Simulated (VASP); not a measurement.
Here is a VASP 6.6.1 calculation.

File INCAR:

```
PREC = Accurate
ENCUT = 500
EDIFF = 1E-6
ISMEAR = 0
SIGMA = 0.1
LREAL = F
LASPH = T
NELM = 120
ALGO = Normal
ISIF = 2
LWAVE = F
LCHARG = T
GGA = PE
LELF = T
LVHAR = T
NBANDS = 25
GGA_COMPAT = F
```

File KPOINTS:

```
regular mesh
0
Gamma
  12 12 12
```

The input POSCAR:

```
Zn
1.0
    3.7711256791      0.0000000000      0.0000000000
    0.0000000000      3.7711256791      0.0000000000
    0.0000000000      0.0000000000      3.7711256791
Zn
3
Direct
    0.0000000000      0.5000000000      0.5000000000
    0.5000000000      0.0000000000      0.5000000000
    0.5000000000      0.5000000000      0.0000000000
```

Potentials or basis: VASP PAW PBE potentials, release 64 (Zn).

Command:

```sh
$ cat potpaw_PBE.64/Zn/POTCAR > POTCAR
$ mpirun -np 1 vasp_std > vasp.out
```

Question: What does it give for the pressure?

Answer: 0.3 GPa.

Question: Predict the band gap on the k mesh.

Answer: Zero (bands 18 and 19 overlap by 4.66 eV).

Cost: the PBE single point behind this (3 atoms in its input) took 55 s of wall time on one MPI rank of Intel Xeon (Emerald Rapids). The host was shared with other jobs, which can slow a run.
